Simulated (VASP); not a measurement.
# Al2O3 in VASP: notebook

Aim: see how the results for Al2O3 move with the level of theory and the settings. Levels: PBEsol+D3(BJ), PBEsol, BLYP+D3(BJ). Tasks: single point, relaxation of cell and atoms.

Program: VASP 6.6.1. These are calculated values, not measurements. Logs are shortened: lines on timing, memory, paths and dates and some standing lists are left out, and cuts for length are marked.

## 1. The cell of the first run

The structure is orthorhombic, space group Amm2 (No. 38). The conventional cell has a = 7.193 Å, b = 2.888 Å, c = 4.873 Å, α = 90.00°, β = 90.00°, γ = 90.00°. Al (site symmetry m) has 6 O at 1.78 to 2.19 Å within 2.4 Å. O (site symmetry m) has 3 Al at 1.78 Å within 2.4 Å. Within 2.7 Å of O (site symmetry mm2) lie 6 Al at 2.06 to 2.19 Å and 6 O at 2.62 to 2.67 Å.

## 2. Single point, PBEsol+D3(BJ)

INCAR

```
SYSTEM = Al2O3
  ALGO = Normal
  EDIFF = 1E-7
  ENCUT = 520
  GGA = PS
  ISIF = 2
  ISMEAR = 0
  ISYM = 0
  IVDW = 12
  LASPH = .True.
  LCHARG = .True.
  LELF = .True.
  LREAL = .False.
  LVHAR = .True.
  LWAVE = .False.
  NBANDS = 20
  NELM = 100
  PREC = Accurate
  SIGMA = 0.01
```

KPOINTS

```
Automatic mesh
0
Gamma
  4 4 2
  0.5 0.5 0.5
```

POSCAR

```
Al2O3
1.0
    2.8319214580      0.0321607354      0.0000000000
   -1.3881082210      2.4685965697      0.0000000000
    0.0000000000      0.0000000000      7.1932899837
Al O
2 3
Direct
   -0.0057091969      0.0057091969      0.1922401118
   -0.0057091969      0.0057091969      0.8077598882
    0.3323037006      0.6676962994      0.2867674485
    0.6801443258      0.3198556742      0.0000000000
    0.3323037006      0.6676962994      0.7132325515
```

Potentials or basis: VASP PAW PBE potentials, release 64 (Al, O).

The run is started by

```sh
$ cat potpaw_PBE.64/Al/POTCAR potpaw_PBE.64/O/POTCAR > POTCAR
$ mpirun -np 1 vasp_std > vasp.out
```

OUTCAR:

```text
SYSTEM = Al2O3
   EDIFF = 1E-7
   ENCUT = 520
   GGA = PS
   ISIF = 2
   ISMEAR = 0
   ISYM = 0
   IVDW = 12
   LASPH = .True.
   LREAL = .False.
   NELM = 100
   PREC = Accurate
 IVDW          = 12

 ion  position               nearest neighbor table
   1  0.994  0.006  0.192-   3 1.78   3 1.78   3 1.78   4 2.06   4 2.19   4 2.19   2 2.77
   2  0.994  0.006  0.808-   5 1.78   5 1.78   5 1.78   4 2.06   4 2.19   4 2.19   1 2.77
   3  0.332  0.668  0.287-   1 1.78   1 1.78   1 1.78
   4  0.680  0.320  0.000-   1 2.06   2 2.06   1 2.19   2 2.19   1 2.19   2 2.19
   5  0.332  0.668  0.713-   2 1.78   2 1.78   2 1.78

IMPORTANT INFORMATION: All symmetrisations will be switched off!
NOSYMM: (Re-)initialisation of all symmetry stuff for point group C_1.

----------------------------------------------------------------------------------------

                                     Primitive cell

  volume of cell :      50.6085

  direct lattice vectors                    reciprocal lattice vectors
     2.831921458  0.032160735  0.000000000     0.350876497  0.197300181  0.000000000
    -1.388108221  2.468596570  0.000000000    -0.004571199  0.402518051  0.000000000
     0.000000000  0.000000000  7.193289984     0.000000000  0.000000000  0.139018447

  length of vectors
     2.832104069  2.832104069  7.193289984     0.402544007  0.402544007  0.139018447

  position of ions in fractional coordinates (direct lattice)
     0.994290803  0.005709197  0.192240112
     0.994290803  0.005709197  0.807759888
     0.332303701  0.667696299  0.286767449
     0.680144326  0.319855674  0.000000000
     0.332303701  0.667696299  0.713232551

  ion indices of the primitive-cell ions
   primitive index   ion index
                 1           1
                 2           2
                 3           3
                 4           4
                 5           5

----------------------------------------------------------------------------------------

 KPOINTS: Automatic mesh

Automatic generation of k-mesh.
 Grid dimensions read from file:
 generate k-points for:    4    4    2

 Generating k-lattice:

  Cartesian coordinates                     Fractional coordinates (reciprocal lattice)
     0.087719124  0.049325045  0.000000000     0.250000000  0.000000000  0.000000000
    -0.001142800  0.100629513  0.000000000    -0.000000000  0.250000000  0.000000000
     0.000000000  0.000000000  0.069509223     0.000000000  0.000000000  0.500000000

  Length of vectors
     0.100636002  0.100636002  0.069509223

  Shift w.r.t. Gamma in fractional coordinates (k-lattice)
     0.500000000  0.500000000  0.500000000

 Subroutine IBZKPT returns following result:
 ===========================================

 Found     16 irreducible k-points:

 Following reciprocal coordinates:
            Coordinates               Weight
  0.125000  0.125000  0.250000      2.000000
 -0.125000 -0.125000  0.250000      2.000000
  0.375000  0.125000  0.250000      2.000000
 -0.375000 -0.125000  0.250000      2.000000
  0.125000  0.375000 -0.250000      2.000000
 -0.125000 -0.375000 -0.250000      2.000000
[... 8 lines left out ...]
 -0.375000  0.375000  0.250000      2.000000
  0.375000 -0.375000  0.250000      2.000000
   k-points           NKPTS =     16   k-points in BZ     NKDIM =     16   number of bands    NBANDS=     20
   number of dos      NEDOS =    301   number of ions     NIONS =      5
   total plane-waves  NPLWV =  31104
   dimension x,y,z NGX =    24 NGY =   24 NGZ =   54
   dimension x,y,z NGXF=    48 NGYF=   48 NGZF=  108
   ions per type =               2   3
   NGX,Y,Z   is equivalent  to a cutoff of  14.09, 14.09, 12.48 a.u.
   NGXF,Y,Z  is equivalent  to a cutoff of  28.18, 28.18, 24.96 a.u.
 SYSTEM =  Al2O3
   PREC   = accura    normal or accurate (medium, high low for compatibility)
   ISTART =      0    job   : 0-new  1-cont  2-samecut
   ICHARG =      2    charge: 1-file 2-atom 10-const
   ISPIN  =      1    spin polarized calculation?
   LNONCOLLINEAR =      F non collinear calculations
   LSORBIT =      F    spin-orbit coupling
   LASPH  =      T    aspherical Exc in radial PAW
   ENCUT  =  520.0 eV  38.22 Ry    6.18 a.u.   5.27  5.27 13.37*2*pi/ulx,y,z
   NELM   =    100;   NELMIN=  2; NELMDL= -5     # of ELM steps
   EDIFF  = 0.1E-06   stopping-criterion for ELM
   LREAL  =      F    real-space projection
   EDIFFG = 0.1E-05   stopping-criterion for IOM
   NSW    =      0    number of steps for IOM
   IBRION =     -1    ionic relax: 0-MD 1-quasi-New 2-CG
   NFREE  =      0    steps in history (QN), initial steepest desc. (CG)
   ISIF   =      2    stress and relaxation
   ISYM   =      0    0-nonsym 1-usesym 2-fastsym
   POTIM  = 0.5000    time-step for ionic-motion
   TEBEG  =    0.0;   TEEND  =   0.0 temperature during run
   PSTRESS=    0.0 pullay stress
   NELECT =      24.0000    total number of electrons
   NUPDOWN=      -1.0000    fix difference up-down
   EMIN   =  10.00;   EMAX   =-10.00  energy-range for DOS
   EFERMI =   0.00;   METHOD = LEGACY
   ISMEAR =     0;   SIGMA  =   0.01  broadening in eV -4-tet -1-fermi 0-gaus
   EFERMI_NEDOS =   21; number of points for ismear=-14 and -15
   IALGO  =     38    algorithm
   IMIX   =      4    mixing-type and parameters
     AMIX     =   0.40;   BMIX     =  1.00
     AMIX_MAG =   1.60;   BMIX_MAG =  1.00
  volume/ion in A,a.u.               =      10.12        68.30
  Fermi-wavevector in a.u.,A,eV,Ry     =   1.276647  2.412513 22.175145  1.629827
  Thomas-Fermi vector in A             =   2.409291
   LORBIT       =      0    0 simple, 1 ext, 2 COOP (PROOUT), +10 PAW based schemes
   GGA     = PS    functional components
   LHFCALC =     F    Hartree Fock is set to
   AEXX    =    0.0000 exact exchange contribution
   IVDW    =    12    specifies the selected vdW correction
   LEPSILON=     F    determine dielectric tensor
   LRPA    =     F    only Hartree local field effects (RPA)
 non-spin polarized calculation
 Gauss-broadening in eV      SIGMA  =   0.01
  energy-cutoff  :      520.00
  volume of cell :       50.61
 maximum number of plane-waves:      1372
 NGX is ok and might be reduce to    24
   NGX = 11   NGY = 11   NGZ = 27

 number of electron      23.9999988 magnetization

 Free energy of the ion-electron system (eV)
  ---------------------------------------------------
  ext. energy  EPLUGINS =         0.00000000
  ---------------------------------------------------
  free energy    TOTEN  =       -38.11575018 eV

  energy without entropy =      -38.11575018  energy(sigma->0) =      -38.11575018

 E-fermi :   3.8742     XC(G=0): -10.6881

 val. band max:        3.7677488709   @ k =  -0.1250  -0.1250   0.2500
 cond. band min:       9.7060324157   @ k =   0.1250  -0.1250   0.2500
 fundamental gap:      5.9382835449
 Fermi energy:         3.8741535133

 k-point     1 :       0.1250    0.1250    0.2500
  band No.  band energies     occupation
      1     -14.6242      2.00000
      2     -13.5763      2.00000
      3     -12.6445      2.00000
      4      -1.3109      2.00000
      5       0.1479      2.00000
      6       0.7945      2.00000
[... 12 lines left out ...]
     19      17.7564      0.00000
     20      18.9357      0.00000

 k-point     2 :      -0.1250   -0.1250    0.2500
  band No.  band energies     occupation
      1     -14.6242      2.00000
      2     -13.5763      2.00000
      3     -12.6445      2.00000
      4      -1.3109      2.00000
      5       0.1479      2.00000
      6       0.7945      2.00000
[... 12 lines left out ...]
     19      17.7564      0.00000
     20      18.9357      0.00000

 k-point     3 :       0.3750    0.1250    0.2500
  band No.  band energies     occupation
      1     -13.3360      2.00000
      2     -12.8359      2.00000
      3     -12.6105      2.00000
      4      -2.1004      2.00000
      5      -2.0508      2.00000
      6      -0.6418      2.00000
[... 12 lines left out ...]
     19      17.9740      0.00000
     20      18.1040      0.00000

 k-point     4 :      -0.3750   -0.1250    0.2500
  band No.  band energies     occupation
      1     -13.3360      2.00000
      2     -12.8359      2.00000
      3     -12.6105      2.00000
      4      -2.1004      2.00000
      5      -2.0508      2.00000
      6      -0.6418      2.00000
[... 12 lines left out ...]
     19      17.9740      0.00000
     20      18.1040      0.00000

 k-point     5 :       0.1250    0.3750   -0.2500
  band No.  band energies     occupation
      1     -13.3360      2.00000
      2     -12.8359      2.00000
      3     -12.6105      2.00000
      4      -2.1004      2.00000
      5      -2.0508      2.00000
      6      -0.6418      2.00000
[... 12 lines left out ...]
     19      17.9740      0.00000
     20      18.1040      0.00000

 k-point     6 :      -0.1250   -0.3750   -0.2500
  band No.  band energies     occupation
      1     -13.3360      2.00000
      2     -12.8359      2.00000
      3     -12.6105      2.00000
      4      -2.1004      2.00000
      5      -2.0508      2.00000
      6      -0.6418      2.00000
[... 12 lines left out ...]
     19      17.9740      0.00000
     20      18.1040      0.00000

 k-point     7 :      -0.3750    0.1250    0.2500
  band No.  band energies     occupation
      1     -13.9659      2.00000
      2     -13.1412      2.00000
      3     -12.5087      2.00000
      4      -1.5636      2.00000
      5      -1.2352      2.00000
      6      -0.2753      2.00000
[... 12 lines left out ...]
     19      17.1543      0.00000
     20      18.6646      0.00000

 k-point     8 :       0.3750   -0.1250    0.2500
  band No.  band energies     occupation
      1     -13.9659      2.00000
      2     -13.1412      2.00000
      3     -12.5087      2.00000
      4      -1.5636      2.00000
      5      -1.2352      2.00000
      6      -0.2753      2.00000
[... 12 lines left out ...]
     19      17.1543      0.00000
     20      18.6646      0.00000

 k-point     9 :       0.1250   -0.3750   -0.2500
  band No.  band energies     occupation
      1     -13.9659      2.00000
      2     -13.1412      2.00000
      3     -12.5087      2.00000
      4      -1.5636      2.00000
      5      -1.2352      2.00000
      6      -0.2753      2.00000
[... 12 lines left out ...]
     19      17.1543      0.00000
     20      18.6646      0.00000

 k-point    10 :      -0.1250    0.3750   -0.2500
  band No.  band energies     occupation
      1     -13.9659      2.00000
      2     -13.1412      2.00000
      3     -12.5087      2.00000
      4      -1.5636      2.00000
      5      -1.2352      2.00000
      6      -0.2753      2.00000
[... 12 lines left out ...]
     19      17.1543      0.00000
     20      18.6646      0.00000

 k-point    11 :      -0.1250    0.1250    0.2500
  band No.  band energies     occupation
      1     -14.9803      2.00000
      2     -13.8301      2.00000
      3     -12.7336      2.00000
      4      -1.3679      2.00000
      5       1.0152      2.00000
      6       1.8030      2.00000
[... 12 lines left out ...]
     19      18.6623      0.00000
     20      18.6795      0.00000

 k-point    12 :       0.1250   -0.1250    0.2500
  band No.  band energies     occupation
      1     -14.9803      2.00000
      2     -13.8301      2.00000
      3     -12.7336      2.00000
      4      -1.3679      2.00000
      5       1.0152      2.00000
      6       1.8030      2.00000
[... 12 lines left out ...]
     19      18.6623      0.00000
     20      18.6795      0.00000

 k-point    13 :       0.3750    0.3750    0.2500
  band No.  band energies     occupation
      1     -13.0132      2.00000
      2     -12.6686      2.00000
      3     -12.5651      2.00000
      4      -2.1281      2.00000
      5      -1.6127      2.00000
      6      -0.4726      2.00000
[... 12 lines left out ...]
     19      16.9627      0.00000
     20      17.5593      0.00000

 k-point    14 :      -0.3750   -0.3750    0.2500
  band No.  band energies     occupation
      1     -13.0132      2.00000
      2     -12.6686      2.00000
      3     -12.5651      2.00000
      4      -2.1281      2.00000
      5      -1.6127      2.00000
      6      -0.4726      2.00000
[... 12 lines left out ...]
     19      16.9627      0.00000
     20      17.5593      0.00000

 k-point    15 :      -0.3750    0.3750    0.2500
  band No.  band energies     occupation
      1     -13.6987      2.00000
      2     -12.9708      2.00000
      3     -12.4373      2.00000
      4      -2.0285      2.00000
      5      -1.7644      2.00000
      6      -0.2833      2.00000
[... 12 lines left out ...]
     19      18.3287      0.00000
     20      18.9238      0.00000

 k-point    16 :       0.3750   -0.3750    0.2500
  band No.  band energies     occupation
      1     -13.6987      2.00000
      2     -12.9708      2.00000
      3     -12.4373      2.00000
      4      -2.0285      2.00000
      5      -1.7644      2.00000
      6      -0.2833      2.00000
[... 12 lines left out ...]
     19      18.3287      0.00000
     20      18.9238      0.00000

------------------------ aborting loop because EDIFF is reached ----------------------------------------

 Edisp (eV)   -0.81526

 E8    (eV) :    -0.4917

  FORCE on cell =-STRESS in cart. coord.  units (eV):
  Direction    XX          YY          ZZ          XY          YZ          ZX
  --------------------------------------------------------------------------------------
  -------------------------------------------------------------------------------------
  Total       0.16920     0.17206    -0.03731     0.00247     0.00000    -0.00000
  in kB       5.35658     5.44713    -1.18125     0.07813     0.00003    -0.00000
  external pressure =        3.21 kB  Pullay stress =        0.00 kB

 VOLUME and BASIS-vectors are now :
 -----------------------------------------------------------------------------
  energy-cutoff  :      520.00
  volume of cell :       50.61
      direct lattice vectors                 reciprocal lattice vectors
     2.831921458  0.032160735  0.000000000     0.350876497  0.197300181  0.000000000
    -1.388108221  2.468596570  0.000000000    -0.004571199  0.402518051  0.000000000
     0.000000000  0.000000000  7.193289984     0.000000000  0.000000000  0.139018447

 POSITION                                       TOTAL-FORCE (eV/Angst)
 -----------------------------------------------------------------------------------
      2.80783      0.04607      1.38284        -0.000080      0.000046      0.027474
      2.80783      0.04607      5.81045        -0.000080      0.000046     -0.027473
      0.01422      1.65896      2.06280         0.001335     -0.000771     -0.012007
      1.48212      0.81147      0.00000        -0.002510      0.001449     -0.000000
      0.01422      1.65896      5.13049         0.001335     -0.000771      0.012007
 -----------------------------------------------------------------------------------
    total drift:                               -0.000203      0.000117     -0.000001

  FREE ENERGIE OF THE ION-ELECTRON SYSTEM (eV)
  ---------------------------------------------------
  free  energy   TOTEN  =       -38.9310148617 eV

  energy  without entropy=      -38.9310148617  energy(sigma->0) =      -38.93101486
```

Run time: 15 s. Hardware: 1 thread of Intel Xeon Platinum 8488C (Sapphire Rapids), shared host; peak memory 0.18 GiB.

What came out:

```yaml
Free_energy: -38.9310 eV
Pressure: 0.3 GPa
Largest_force: 0.027 eV/Å
Band_gap_on_the_k_mesh: 5.94 eV, indirect (least direct gap 5.97 eV)
Dispersion_energy_per_atom: -0.163 eV
```

Forces in eV/Å, atoms in the order of the input:
```
Al   0.000  0.000  0.027
Al   0.000  0.000 -0.027
O    0.001 -0.001 -0.012
O   -0.003  0.001  0.000
O    0.001 -0.001  0.012
```

Levels at points of the mesh, in eV from the valence-band top:
| k point | band 9 | band 10 | band 11 | band 12 | band 13 | band 14 | band 15 | band 16 |
| --- | --- | --- | --- | --- | --- | --- | --- | --- |
| (0.12, 0.12, 0.25) | -1.58 | -1.07 | -0.89 | 0.00 | 7.00 | 8.83 | 10.07 | 11.78 |

Caveat: the k points lie up to 0.63 Å⁻¹ apart; the PAW data sets were made with another functional, which shifts forces and pressure a little. Expect the measured gap to be larger: semilocal functionals such as PBEsol lack the derivative discontinuity.

[end of part 1 of 2]
